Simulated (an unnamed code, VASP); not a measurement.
# In2SnTe2: VASP beside the unnamed code

INCAR

```
PREC = Accurate
ENCUT = 520
EDIFF = 1E-7
ISMEAR = 0
SIGMA = 0.1
LREAL = False
LASPH = True
NELM = 80
ALGO = Normal
ISIF = 2
LWAVE = False
LCHARG = False
GGA = PE
NBANDS = 34
```

KPOINTS

```
regular mesh
0
Gamma
  6 6 2
```

The input POSCAR:

```
In2SnTe2
1.0
    4.8196427500      0.0000000000      0.0000000000
   -2.4098213700      4.1739330600      0.0000000000
    0.0000000000      0.0000000000      8.7158713300
In Sn Te
2 1 2
Direct
    0.3333333300      0.6666666700      0.5218095300
    0.6666666700      0.3333333300      0.5218095300
    0.0000000000      0.0000000000      0.2244569500
    0.3333333300      0.6666666700      0.8337625700
    0.6666666700      0.3333333300      0.8337625700
```

Input for the unnamed code:

```yaml
crystal:
  lattice:
    - [4.81964275, 0.0, 0.0]
    - [-2.40982137, 4.17393306, 0.0]
    - [0.0, 0.0, 8.71587133]
  atoms:
    - { symbol: In, position: [0.33333333, 0.66666667, 0.52180953] }
    - { symbol: In, position: [0.66666667, 0.33333333, 0.52180953] }
    - { symbol: Sn, position: [0.0, 0.0, 0.22445695] }
    - { symbol: Te, position: [0.33333333, 0.66666667, 0.83376257] }
    - { symbol: Te, position: [0.66666667, 0.33333333, 0.83376257] }
basis:
  ecutwfc: 420
kpoints:
  mp_grid: { grid: [6, 6, 2] }
hamiltonian:
  xc: pbe
scf:
  occupations: { method: gaussian, width: 0.1 }
  lower_state_search: "off"
output:
  forces: true
  stress: true
  eigenvalues: true
```

Alike in both runs: task single point; functional PBE; k mesh 6 × 6 × 2; occupations gaussian, width 0.1 eV; no spin polarisation.

```csv
,VASP,unnamed code
version,VASP 6.6.1,unnamed code
potentials or method,"VASP PAW PBE potentials, release 64 (In_d, Sn_d, Te)","scalar-relativistic, plane waves, PAW"
plane-wave cutoff (eV),520,420
valence electrons in the cell,52,72
```

```csv
,VASP,unnamed code,unnamed code less VASP
gap on the k mesh at the Fermi level (eV),none,none,-
pressure (GPa),6.7,6.7,-0.01
"traceless stress, the component that is largest in VASP (GPa)",-2.44,-2.48,-0.032
rms of the force components (eV/Å),1.180,1.174,-0.0066
```

Atom by atom the forces differ by 0.007 eV/Å (rms over components). A gap of «none» marks a metal or a gap that the smearing closes. VASP's potentials hold 52 valence electrons a cell and the unnamed code's 72, so a difference there can come from the potentials and not from the codes.

The k mesh is coarse, so the values compare programs but aren't converged. Neither program's run includes spin-orbit coupling.

How long it took:

|  | VASP | unnamed code |
| --- | --- | --- |
| wall time | not given | 4.8 s |
| run on | 1 core | 1 thread |
| processor | Intel Xeon 6975P-C (Granite Rapids) | Intel Xeon 6975P-C (Granite Rapids) |
| launch command | `mpirun -np 1 vasp_std > vasp.out` | `dft run input.yaml --threads 1 --pin off --max-ram 2560MiB --backend cpu --events-out ev --progress --plain --runs-dir out` |

Each run was timed once on a host shared with other jobs, which can slow it. A time includes anything else that the run computed. The unnamed code was a development build. These times show the scale of the cost.
